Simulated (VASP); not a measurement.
# Cr (Im-3m) in VASP: notebook

Runs on Cr. Level: PBE. Tasks: single point, relaxation of cell and atoms.

Program: VASP 6.6.1. These are calculated values, not measurements. Logs are shortened: lines on timing, memory, paths and dates and some standing lists are left out, and cuts for length are marked.

## Step 1: The cell of the first run

The structure is cubic, space group Im-3m (No. 229). The conventional cell has a = 2.876 Å, b = 2.876 Å, c = 2.876 Å, α = 90.00°, β = 90.00°, γ = 90.00°. Cr (site symmetry m-3m) has 14 Cr at 2.49 to 2.88 Å within 3.3 Å.

## Step 2: Single point, PBE (volume scaled by 1.03)

Contents of INCAR:

```
SYSTEM = Cr
PREC = Accurate
ENCUT = 520
EDIFF = 1E-7
ISMEAR = 0
SIGMA = 0.1
LREAL = .FALSE.
LASPH = .TRUE.
NELM = 100
ALGO = Normal
ISIF = 2
LWAVE = .FALSE.
LCHARG = .FALSE.
GGA = PE
NBANDS = 12
```

Contents of KPOINTS:

```
Automatic mesh
0
G
  20 20 20
  0 0 0
```

Contents of POSCAR:

```
Cr
1.0
   -1.4380140935      1.4380140935      1.4380140935
    1.4380140935     -1.4380140935      1.4380140935
    1.4380140935      1.4380140935     -1.4380140935
Cr
1
Direct
    0.0000000000      0.0000000000      0.0000000000
```

Potentials or basis: VASP PAW PBE potentials, release 64 (Cr_pv).

Run with:

```sh
$ cat potpaw_PBE.64/Cr_pv/POTCAR > POTCAR
$ mpirun -np 1 vasp_std > vasp.out
```

OUTCAR:

```text
SYSTEM = Cr
   PREC = Accurate
   ENCUT = 520
   EDIFF = 1E-7
   ISMEAR = 0
   LREAL = .FALSE.
   LASPH = .TRUE.
   NELM = 100
   ISIF = 2
   GGA = PE

 ion  position               nearest neighbor table
   1  0.000  0.000  0.000-

  LATTYP: Found a body centered cubic cell.
 ALAT       =     2.8760281870

  Lattice vectors:

 A1 = (  -1.4380140935,   1.4380140935,   1.4380140935)
 A2 = (   1.4380140935,  -1.4380140935,   1.4380140935)
 A3 = (   1.4380140935,   1.4380140935,  -1.4380140935)

Analysis of symmetry for initial positions (statically):
=====================================================================
 Subroutine PRICEL returns:
 Original cell was already a primitive cell.

 Routine SETGRP: Setting up the symmetry group for a
 body centered cubic supercell.

 Subroutine GETGRP returns: Found 48 space group operations
 (whereof 48 operations were pure point group operations)
 out of a pool of 48 trial point group operations.

The static configuration has the point symmetry O_h .

Analysis of symmetry for dynamics (positions and initial velocities):
=====================================================================
 Subroutine PRICEL returns:
 Original cell was already a primitive cell.

 Routine SETGRP: Setting up the symmetry group for a
 body centered cubic supercell.

 Subroutine GETGRP returns: Found 48 space group operations
 (whereof 48 operations were pure point group operations)
 out of a pool of 48 trial point group operations.

The dynamic configuration has the point symmetry O_h .

 Subroutine INISYM returns: Found 48 space group operations
 (whereof 48 operations are pure point group operations),
 and found     1 'primitive' translations

----------------------------------------------------------------------------------------

                                     Primitive cell

  volume of cell :      11.8946

  direct lattice vectors                    reciprocal lattice vectors
    -1.438014094  1.438014094  1.438014094     0.000000000  0.347701738  0.347701738
     1.438014094 -1.438014094  1.438014094     0.347701738  0.000000000  0.347701738
     1.438014094  1.438014094 -1.438014094     0.347701738  0.347701738  0.000000000

  length of vectors
     2.490713472  2.490713472  2.490713472     0.491724514  0.491724514  0.491724514

  position of ions in fractional coordinates (direct lattice)
     0.000000000  0.000000000  0.000000000

  ion indices of the primitive-cell ions
   primitive index   ion index
[... 81 lines left out ...]
   POTIM  = 0.5000    time-step for ionic-motion
   TEBEG  =    0.0;   TEEND  =   0.0 temperature during run
   PSTRESS=    0.0 pullay stress
   NELECT =      12.0000    total number of electrons
   NUPDOWN=      -1.0000    fix difference up-down
   EMIN   =  10.00;   EMAX   =-10.00  energy-range for DOS
   EFERMI =   0.00;   METHOD = LEGACY
   ISMEAR =     0;   SIGMA  =   0.10  broadening in eV -4-tet -1-fermi 0-gaus
   EFERMI_NEDOS =   21; number of points for ismear=-14 and -15
   IALGO  =     38    algorithm
   IMIX   =      4    mixing-type and parameters
     AMIX     =   0.40;   BMIX     =  1.00
     AMIX_MAG =   1.60;   BMIX_MAG =  1.00
  volume/ion in A,a.u.               =      11.89        80.27
  Fermi-wavevector in a.u.,A,eV,Ry     =   1.641920  3.102780 36.679983  2.695903
  Thomas-Fermi vector in A             =   2.732310
   LORBIT       =      0    0 simple, 1 ext, 2 COOP (PROOUT), +10 PAW based schemes
   GGA     = PE    functional components
   LHFCALC =     F    Hartree Fock is set to
   AEXX    =    0.0000 exact exchange contribution
   IVDW    =     0    specifies the selected vdW correction
   LEPSILON=     F    determine dielectric tensor
   LRPA    =     F    only Hartree local field effects (RPA)
 non-spin polarized calculation
 Gauss-broadening in eV      SIGMA  =   0.10
  energy-cutoff  :      520.00
  volume of cell :       11.89
 maximum number of plane-waves:       333
   NGX =  9   NGY =  9   NGZ =  9

 number of electron      11.9999992 magnetization

 Free energy of the ion-electron system (eV)
  ---------------------------------------------------
  ext. energy  EPLUGINS =         0.00000000
  ---------------------------------------------------
  free energy    TOTEN  =        -9.50989593 eV

  energy without entropy =       -9.50629940  energy(sigma->0) =       -9.50809766

 E-fermi :  10.5748     XC(G=0): -13.5044

 val. band max:       10.5674961607   @ k =   0.4000   0.0000   0.0000
 cond. band min:      10.5917452564   @ k =   0.1500   0.0500   0.0000
 fundamental gap:      0.0242490957
 Fermi energy:        10.5748194228

 k-point     1 :       0.0000    0.0000    0.0000
  band No.  band energies     occupation
      1     -32.2064      2.00000
      2     -32.2064      2.00000
      3     -32.2064      2.00000
      4       2.8095      2.00000
      5       9.6841      2.00000
      6       9.6841      2.00000
      7       9.6841      2.00000
      8      11.6613      0.00000
      9      11.6613      0.00000
     10      17.6496      0.00000
     11      32.6319      0.00000
     12      32.6319      0.00000
[... 331 lines left out ...]
 k-point    24 :       0.2500    0.1000    0.0000
  band No.  band energies     occupation
      1     -32.7688      2.00000
      2     -32.3886      2.00000
      3     -32.2377      2.00000
      4       5.9629      2.00000
      5       8.6797      2.00000
      6       9.1633      2.00000
      7      11.2994      0.00000
      8      11.9238      0.00000
      9      12.2418      0.00000
     10      17.6485      0.00000
     11      25.2752      0.00000
     12      28.4412      0.00000

 [... further k-points ...]

------------------------ aborting loop because EDIFF is reached ----------------------------------------

  FORCE on cell =-STRESS in cart. coord.  units (eV):
  Direction    XX          YY          ZZ          XY          YZ          ZX
  --------------------------------------------------------------------------------------
  -------------------------------------------------------------------------------------
  Total       -0.5661210     -0.5661210     -0.5661210      0.0000000      0.0000000      0.0000000
  in kB      -76.2553714    -76.2553714    -76.2553714      0.0000000      0.0000000      0.0000000
  external PRESSURE =     -76.2553714 kB  Pullay stress =       0.0000000 kB

 VOLUME and BASIS-vectors are now :
 -----------------------------------------------------------------------------
  energy-cutoff  :      520.00
  volume of cell :       11.89
      direct lattice vectors                 reciprocal lattice vectors
    -1.438014094  1.438014094  1.438014094     0.000000000  0.347701738  0.347701738
     1.438014094 -1.438014094  1.438014094     0.347701738  0.000000000  0.347701738
     1.438014094  1.438014094 -1.438014094     0.347701738  0.347701738  0.000000000

 POSITION                                       TOTAL-FORCE (eV/Angst)
 -----------------------------------------------------------------------------------
      0.00000      0.00000      0.00000        -0.000000      0.000000     -0.000000
 -----------------------------------------------------------------------------------
    total drift:                                0.000000     -0.000000      0.000000

  FREE ENERGIE OF THE ION-ELECTRON SYSTEM (eV)
  ---------------------------------------------------
  free  energy   TOTEN  =        -9.5098959318 eV

  energy  without entropy=       -9.5062993958  energy(sigma->0) =       -9.50809766
```

OSZICAR:

```text
N       E                     dE             d eps       ncg     rms          rms(c)
DAV:   1     0.813338206235E+02    0.81334E+02   -0.70489E+03  6160   0.119E+03
DAV:   2    -0.100044910261E+02   -0.91338E+02   -0.88060E+02  6244   0.297E+02
DAV:   3    -0.112245198648E+02   -0.12200E+01   -0.12133E+01  6832   0.414E+01
DAV:   4    -0.112311405077E+02   -0.66206E-02   -0.66205E-02  6572   0.304E+00
DAV:   5    -0.112312224568E+02   -0.81949E-04   -0.81950E-04  6724   0.311E-01    0.125E+01
DAV:   6    -0.953732474574E+01    0.16939E+01   -0.46684E+00  6440   0.361E+01    0.212E+00
DAV:   7    -0.951997052530E+01    0.17354E-01   -0.65587E-02  6300   0.364E+00    0.110E+00
DAV:   8    -0.951008797628E+01    0.98825E-02   -0.29631E-03  6764   0.887E-01    0.160E-01
DAV:   9    -0.950989469273E+01    0.19328E-03   -0.73758E-04  6284   0.435E-01    0.431E-02
DAV:  10    -0.950990121693E+01   -0.65242E-05   -0.14458E-05  6500   0.428E-02    0.895E-03
DAV:  11    -0.950989587962E+01    0.53373E-05   -0.10805E-06  6604   0.175E-02    0.965E-04
DAV:  12    -0.950989593179E+01   -0.52167E-07   -0.67048E-09  3236   0.117E-03
   1 F= -.95098959E+01 E0= -.95080977E+01  d E =-.359654E-02
```

It took 32 s on 1 thread of AMD EPYC 7R43 (Zen 3), shared host; peak memory 0.11 GiB.

What came out:

| Item | Value |
| --- | --- |
| Free energy | -9.5099 eV |
| Pressure | -7.6 GPa |
| Band gap on the k mesh | zero (band 6 reaches 12.90 eV, above the bottom of band 7 at 9.68 eV) |

Levels at points of the mesh, in eV from the Fermi level:
| k point | band 2 | band 3 | band 4 | band 5 | band 6 | band 7 | band 8 | band 9 | band 10 | band 11 |
| --- | --- | --- | --- | --- | --- | --- | --- | --- | --- | --- |
| (0.00, 0.00, 0.00) | -42.78 | -42.78 | -7.77 | -0.89 | -0.89 | -0.89 | 1.09 | 1.09 | 7.07 | 22.06 |
| (0.50, 0.00, 0.00) | -43.05 | -42.79 | -4.30 | -2.37 | 1.03 | 1.08 | 1.41 | 2.70 | 7.07 | 9.56 |
| (0.50, 0.50, 0.50) | -43.36 | -43.36 | -4.15 | -4.15 | 2.33 | 2.33 | 2.33 | 7.07 | 10.33 | 10.33 |

Caveat: the cell differs from its parent crystal (volume scaled by 1.03); the run has no spin polarisation. Spin polarisation is off, so any magnetic state and its effect on volume and gap are missing.

## Step 3: Single point, PBE (volume scaled by 1.06)

Contents of INCAR:

```
SYSTEM = Cr
ALGO = Normal ; EDIFF = 1E-6
ENCUT = 520 ; GGA = PE
ISIF = 2 ; ISMEAR = 0
LASPH = .True. ; LCHARG = .False.
LREAL = .False. ; LWAVE = .False.
NBANDS = 12 ; NELM = 60
PREC = Accurate ; SIGMA = 0.1
```

Contents of KPOINTS:

```
k-points
0
Gamma
  20 20 20
  0 0 0
```

Contents of POSCAR:

```
Cr
1.0
   -1.4518420003      1.4518420003      1.4518420003
    1.4518420003     -1.4518420003      1.4518420003
    1.4518420003      1.4518420003     -1.4518420003
Cr
1
Direct
    0.0000000000      0.0000000000      0.0000000000
```

Potentials or basis: VASP PAW PBE potentials, release 64 (Cr_pv).

Run with:

```sh
$ cat potpaw_PBE.64/Cr_pv/POTCAR > POTCAR
$ mpirun -np 1 vasp_std > vasp.out
```

It took 33 s on 1 thread of AMD EPYC 7R43 (Zen 3), shared host; peak memory 0.12 GiB.

It converged, with:

```
Free energy            : -9.4868 eV
Pressure               : -13.7 GPa
Band gap on the k mesh : zero (band 6 reaches 12.41 eV, above the bottom of band 7 at 9.32 eV)
```

Levels at points of the mesh, in eV from the Fermi level:
```csv
k point,band 4,band 5,band 6,band 7,band 8,band 9
"(0.00, 0.00, 0.00)",-7.65,-0.85,-0.85,-0.85,1.05,1.05
"(0.50, 0.00, 0.00)",-4.16,-2.28,0.97,1.04,1.35,2.59
"(0.50, 0.50, 0.50)",-3.98,-3.98,2.24,2.24,2.24,7.06
```

Caveat: the cell differs from its parent crystal (volume scaled by 1.06); the run has no spin polarisation. Spin polarisation is off, so any magnetic state and its effect on volume and gap are missing.

## Step 4: Relaxation of cell and atoms, PBE

This run uses another cell than the first one, of 11.57 Å³/atom, 0.973 times its volume.

Contents of INCAR:

```
SYSTEM = Cr
PREC = Accurate
ENCUT = 600
EDIFF = 1E-6
ISMEAR = 0
SIGMA = 0.1
LREAL = .False.
LASPH = .True.
NELM = 80
ALGO = Normal
ISIF = 3
LWAVE = .False.
LCHARG = .False.
GGA = PE
IBRION = 2
NSW = 100
EDIFFG = -0.005
```

Contents of KPOINTS:

```
Automatic mesh
0
Gamma
  20 20 20
  0 0 0
```

Contents of POSCAR:

```
Cr
1.0
   -1.4248462202      1.4248462202      1.4248462202
    1.4248462202     -1.4248462202      1.4248462202
    1.4248462202      1.4248462202     -1.4248462202
Cr
1
Direct
    0.0000000000      0.0000000000      0.0000000000
```

Potentials or basis: VASP PAW PBE potentials, release 64 (Cr_pv).

Run with:

```sh
$ cat potpaw_PBE.64/Cr_pv/POTCAR > POTCAR
$ mpirun -np 1 vasp_std > vasp.out
```

OUTCAR:

```text
SYSTEM = Cr
   PREC = Accurate
   ENCUT = 600
   EDIFF = 1E-6
   ISMEAR = 0
   LREAL = .False.
   LASPH = .True.
   NELM = 80
   ISIF = 3
   GGA = PE
   IBRION = 2
   NSW = 100
   EDIFFG = -0.005

 ion  position               nearest neighbor table
   1  0.000  0.000  0.000-

  LATTYP: Found a body centered cubic cell.
 ALAT       =     2.8496924404

  Lattice vectors:

 A1 = (  -1.4248462202,   1.4248462202,   1.4248462202)
 A2 = (   1.4248462202,  -1.4248462202,   1.4248462202)
 A3 = (   1.4248462202,   1.4248462202,  -1.4248462202)

Analysis of symmetry for initial positions (statically):
=====================================================================
 Subroutine PRICEL returns:
 Original cell was already a primitive cell.

 Routine SETGRP: Setting up the symmetry group for a
 body centered cubic supercell.

 Subroutine GETGRP returns: Found 48 space group operations
 (whereof 48 operations were pure point group operations)
 out of a pool of 48 trial point group operations.

The static configuration has the point symmetry O_h .

Analysis of symmetry for dynamics (positions and initial velocities):
=====================================================================
 Subroutine PRICEL returns:
 Original cell was already a primitive cell.

 Routine SETGRP: Setting up the symmetry group for a
 body centered cubic supercell.

 Subroutine GETGRP returns: Found 48 space group operations
 (whereof 48 operations were pure point group operations)
 out of a pool of 48 trial point group operations.

The dynamic configuration has the point symmetry O_h .

 Subroutine INISYM returns: Found 48 space group operations
 (whereof 48 operations are pure point group operations),
 and found     1 'primitive' translations

[... 128 lines left out ...]
 maximum number of plane-waves:       402
   NGX =  9   NGY =  9   NGZ =  9

--------------------------------------- Ionic step        1  -------------------------------------------

 number of electron      11.9999995 magnetization

 Free energy of the ion-electron system (eV)
  ---------------------------------------------------
  ext. energy  EPLUGINS =         0.00000000
  ---------------------------------------------------
  free energy    TOTEN  =        -9.51844715 eV

  energy without entropy =       -9.51499641  energy(sigma->0) =       -9.51672178

------------------------ aborting loop because EDIFF is reached ----------------------------------------

  FORCE on cell =-STRESS in cart. coord.  units (eV):
  Direction    XX          YY          ZZ          XY          YZ          ZX
  --------------------------------------------------------------------------------------
  -------------------------------------------------------------------------------------
  Total       -0.0769221     -0.0769221     -0.0769221      0.0000000      0.0000000     -0.0000000
  in kB      -10.6511792    -10.6511792    -10.6511792      0.0000000      0.0000000     -0.0000000
  external PRESSURE =     -10.6511792 kB  Pullay stress =       0.0000000 kB
[... 57 lines left out ...]
--------------------------------------- Ionic step        3  -------------------------------------------

 number of electron      11.9999996 magnetization

 Free energy of the ion-electron system (eV)
  ---------------------------------------------------
  ext. energy  EPLUGINS =         0.00000000
  ---------------------------------------------------
  free energy    TOTEN  =        -9.51860194 eV

  energy without entropy =       -9.51517224  energy(sigma->0) =       -9.51688709

 E-fermi :  11.0248     XC(G=0): -13.6873

 val. band max:       11.0201007637   @ k =   0.4500   0.1000   0.0000
 cond. band min:      11.0339310270   @ k =  -0.1500   0.2000   0.1000
 fundamental gap:      0.0138302633
 Fermi energy:        11.0247907349

 k-point     1 :       0.0000    0.0000    0.0000
  band No.  band energies     occupation
      1     -31.7165      2.00000
      2     -31.7164      2.00000
      3     -31.7164      2.00000
      4       3.1407      2.00000
      5      10.0926      2.00000
      6      10.0926      2.00000
      7      10.0926      2.00000
      8      12.1525      0.00000
      9      12.1525      0.00000
     10      18.1170      0.00000
[... 287 lines left out ...]
 k-point    24 :       0.2500    0.1000    0.0000
  band No.  band energies     occupation
      1     -32.3391      2.00000
      2     -31.9172      2.00000
      3     -31.7515      2.00000
      4       6.3339      2.00000
      5       9.0410      2.00000
      6       9.5641      2.00000
      7      11.7754      0.00000
      8      12.4320      0.00000
      9      12.7691      0.00000
     10      18.1158      0.00000

 [... further k-points ...]

------------------------ aborting loop because EDIFF is reached ----------------------------------------

  FORCE on cell =-STRESS in cart. coord.  units (eV):
  Direction    XX          YY          ZZ          XY          YZ          ZX
  --------------------------------------------------------------------------------------
  -------------------------------------------------------------------------------------
  Total        0.0017752      0.0017752      0.0017752      0.0000000      0.0000000     -0.0000000
  in kB        0.2468159      0.2468159      0.2468159      0.0000000      0.0000000     -0.0000000
  external PRESSURE =       0.2468159 kB  Pullay stress =       0.0000000 kB
[... 16 lines left out ...]
  FREE ENERGIE OF THE ION-ELECTRON SYSTEM (eV)
  ---------------------------------------------------
  free  energy   TOTEN  =        -9.5186019431 eV

  energy  without entropy=       -9.5151722415  energy(sigma->0) =       -9.51688709

 reached required accuracy - stopping structural energy minimisation
```

OSZICAR:

```text
N       E                     dE             d eps       ncg     rms          rms(c)
DAV:   1     0.807406520977E+02    0.80741E+02   -0.79845E+03  5120   0.158E+03
DAV:   2    -0.979733160983E+01   -0.90538E+02   -0.88198E+02  5164   0.341E+02
[... 19 lines left out ...]
   2 F= -.95181368E+01 E0= -.95164402E+01  d E =0.310316E-03
       N       E                     dE             d eps       ncg     rms          rms(c)
DAV:   1    -0.952836859005E+01   -0.10232E-01   -0.18840E-01  5120   0.785E+00    0.826E-01
DAV:   2    -0.951889268416E+01    0.94759E-02   -0.48936E-02  5150   0.325E+00    0.144E-01
DAV:   3    -0.951867292127E+01    0.21976E-03   -0.48064E-04  5360   0.366E-01    0.775E-02
DAV:   4    -0.951860186844E+01    0.71053E-04   -0.10643E-04  5190   0.157E-01    0.113E-02
DAV:   5    -0.951860194312E+01   -0.74682E-07   -0.19978E-06  4554   0.240E-02
   3 F= -.95186019E+01 E0= -.95168871E+01  d E =-.154794E-03
```

Wall time 58 s (1 thread of AMD EPYC 7R43 (Zen 3), shared host); peak memory 0.12 GiB.

Results:

* Free energy: -9.5186 eV
* Relaxed volume: 11.52 Å³/atom
* Relaxed cell: a = 2.465 Å, b = 2.465 Å, c = 2.465 Å, α = 109.47°, β = 109.47°, γ = 109.47°
* Space group after relaxing (to 0.05 Å): Im-3m (No. 229)
* Energy gained by relaxing: 0.2 meV/atom
* Ionic steps: 3
* Pressure after relaxing: 0.0 GPa
* Band gap on the k mesh: zero (band 6 reaches 13.46 eV, above the bottom of band 7 at 10.09 eV)

Step by step:
| step | energy change (eV) | largest force (eV/Å) | pressure (GPa) | volume (Å³) |
| --- | --- | --- | --- | --- |
| 1 | 0.0000 | 0.0000 | -1.07 | 11.57 |
| 2 | 0.0003 | 0.0000 | 1.86 | 11.44 |
| 3 | -0.0002 | 0.0000 | 0.02 | 11.52 |

Final structure:
```yaml
crystal:
  lattice:
    - [-1.42290, 1.42290, 1.42290]
    - [1.42290, -1.42290, 1.42290]
    - [1.42290, 1.42290, -1.42290]
  atoms:
    - { symbol: Cr, position: [0.00000, 0.00000, 0.00000] }
```

Caveat: the run has no spin polarisation.

## Step 5: Summary

```tsv
task	cell	cutoff (eV)	gap on the mesh (eV)	pressure (GPa)
single point	a = 2.491 Å, angles 109.5°, 1 atom	520	none	-7.6
single point	a = 2.515 Å, angles 109.5°, 1 atom	520	none	-13.7
relaxation of cell and atoms	relaxed from a = 2.468 Å, angles 109.5°, 1 atom	600	none	0.0
```

Alike in all rows: level PBE; potentials or basis VASP PAW PBE potentials, release 64 (Cr_pv); no spin polarisation; k mesh 20 × 20 × 20; smearing gaussian 0.1 eV.

Caveats: the run has no spin polarisation.

Absolute energies hang on the potentials; compare differences alone.
